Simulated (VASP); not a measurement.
Wanted: the native input for a VASP 6.6.1 run.

```yaml
Task: relaxation of the atoms
Functional: PBE
Potentials_or_basis: VASP PAW PBE potentials, release 64 (Ti_sv, C)
Cutoff: 520 eV
k_mesh: 9 × 9 × 1
Occupations: gaussian, width 0.1 eV
Spin: no spin polarisation
Dipole_correction: yes
Atoms_held_fixed_from_0: "[0, 1, 2]"
Further_INCAR_settings: ALGO = Fast; EDIFF = 1e-06; IBRION = 2; EDIFFG = -0.025; NSW = 36
Atoms_held_along_some_axes_from_0: atom 3 along a and b
```

The structure of Ti3C lies in POSCAR:

```
Ti3C
1.0
    2.9075446952      0.0000000000      0.0000000000
    0.0000000000      2.9075446952      0.0000000000
    0.0000000000      0.0000000000     19.3059824261
Ti C
3 1
Selective dynamics
Direct
    0.5000000000      0.5000000000      0.2071896634  F F F
    0.0000000000      0.0000000000      0.3057583540  F F F
    0.5000000000      0.5000000000      0.4043297178  F F F
    0.6666666667      0.8333333333      0.4872055831  F F T
```

These files were run (other wordings do the same):

INCAR

```
PREC = Accurate ; ENCUT = 520
EDIFF = 1E-6 ; ISMEAR = 0
SIGMA = 0.1 ; LREAL = False
LASPH = True ; NELM = 80
ALGO = Fast ; ISIF = 2
LWAVE = False ; LCHARG = False
LDIPOL = True ; IDIPOL = 3
DIPOL = 0.5 0.5 0.351 ; GGA = PE
IBRION = 2 ; NSW = 36
EDIFFG = -0.025
```

KPOINTS

```
Automatic mesh
0
Gamma
  9 9 1
```

Potentials or basis: VASP PAW PBE potentials, release 64 (Ti_sv, C).

The run is started by

```sh
$ cat potpaw_PBE.64/Ti_sv/POTCAR potpaw_PBE.64/C/POTCAR > POTCAR
$ mpirun -np 1 vasp_std > vasp.out
```

Results of the run:

* Energy gained by relaxing: 49.0 meV/atom
* Ionic steps: 6
* Band gap on the k mesh: zero (bands 20 and 21 overlap by 0.28 eV)

Wall time 46 min on 1 thread of Oxide Virtual Turin-like Processor, with other jobs on the host, peak memory 0.33 GiB.
